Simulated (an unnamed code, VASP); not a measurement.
**SnO2: VASP beside the unnamed code**

The input POSCAR:

```
SnO2
1.0
    0.0000000000      2.5714689762      2.5259808189
    2.5714689762      0.0000000000      2.5259808189
    2.5714689762      2.5714689762      0.0000000000
Sn O
1 2
Direct
    0.0000000000      0.0000000000      0.0000000000
    0.2500000000      0.2500000000      0.2500000000
    0.7500000000      0.7500000000      0.7500000000
```

Contents of INCAR.step1:

```
ALGO     = Normal         # electronic algorithm
EDIFF    = 1E-5           # SCF threshold, eV
ENCUT    = 520            # plane-wave cutoff, eV
GGA      = PE             # functional
GGA_COMPAT= F            
ISIF     = 2              # what is computed and relaxed
ISMEAR   = -1             # smearing method
KPAR     = 4            
LASPH    = T              # aspherical terms in the spheres
LCHARG   = F              # write CHGCAR
LREAL    = F              # projectors in reciprocal space
LWAVE    = T              # write WAVECAR
NBANDS   = 20             # bands
NELM     = 120            # most SCF steps
PREC     = Accurate       # precision mode
SIGMA    = 0.02           # smearing width, eV
```

Contents of INCAR.step2:

```
ALGO     = Normal         # electronic algorithm
EDIFF    = 1E-6           # SCF threshold, eV
ENCUT    = 520            # plane-wave cutoff, eV
GGA      = PE             # functional
GGA_COMPAT= F            
HFSCREEN = 0.2079         # screening, 1/A
ISIF     = 2              # what is computed and relaxed
ISMEAR   = -1             # smearing method
ISTART   = 1            
KPAR     = 4            
LASPH    = T              # aspherical terms in the spheres
LCHARG   = F              # write CHGCAR
LHFCALC  = T              # exact exchange
LREAL    = F              # projectors in reciprocal space
LWAVE    = F              # write WAVECAR
NBANDS   = 20             # bands
NELM     = 120            # most SCF steps
PREC     = Accurate       # precision mode
PRECFOCK = Normal       
SIGMA    = 0.02           # smearing width, eV
```

The input KPOINTS:

```
k-points
0
Gamma
  6 6 6
```

Input for the unnamed code:

```yaml
crystal:
  lattice:
    - [0.0, 2.5714689762, 2.5259808189]
    - [2.5714689762, 0.0, 2.5259808189]
    - [2.5714689762, 2.5714689762, 0.0]
  atoms:
    - { symbol: Sn, position: [0.0, 0.0, 0.0] }
    - { symbol: O, position: [0.25, 0.25, 0.25] }
    - { symbol: O, position: [0.75, 0.75, 0.75] }
kpoints:
  mp_grid: { grid: [6, 6, 6] }
  band_path:
    path:
      - [0.0, 0.0, 0.0]
      - [0.5, 0.0, 0.5]
      - [0.625, 0.25, 0.625]
      - [0.375, 0.375, 0.75]
      - [0.5, 0.5, 0.5]
      - [0.5, 0.25, 0.75]
      - [0.283854, -0.5, -0.216146]
    npoints: 1
hamiltonian:
  xc: hse06
scf:
  occupations: { method: fermi_dirac, width: 0.02 }
  n_extra_bands: 4
output:
  forces: true
  stress: true
  eigenvalues: true
```

Change from the starting cell: epitaxial_xy strain +1.5%.

Alike in both runs: task single point; functional HSE06; k mesh 6 × 6 × 6; occupations fermi-dirac, width 0.02 eV; no spin polarisation.

|  | VASP | unnamed code |
| --- | --- | --- |
| version | VASP 6.6.1 | unnamed code |
| potentials or method | VASP PAW PBE potentials, release 64 (Sn_d, O) | plane waves, PAW |
| plane-wave cutoff (eV) | 520 | 420 |
| valence electrons in the cell | 26 | 26 |

|  | VASP | unnamed code | unnamed code less VASP |
| --- | --- | --- | --- |
| gap on the k mesh at the Fermi level (eV) | 1.31 | 1.32 | +0.013 |
| pressure (GPa) | -7.6 | -8.4 | -0.80 |
| traceless stress, the component that is largest in VASP (GPa) | 5.68 | 5.68 | +0.005 |

The unnamed code's warnings: stress exchange threshold loose, stress scf threshold loose.

Run times:

- unnamed code: 48 s of wall time on 4 threads of an Intel Xeon at 2.7 GHz, started by `dft run input.yaml --threads 4 --pin off --max-ram 4608MiB --backend cpu --events-out ev --progress --plain --runs-dir out`.

Each time is that of a single run on a host shared with other jobs, which can slow it. A time includes anything else that the run computed. The unnamed code was a development build. These times show the scale of the cost.
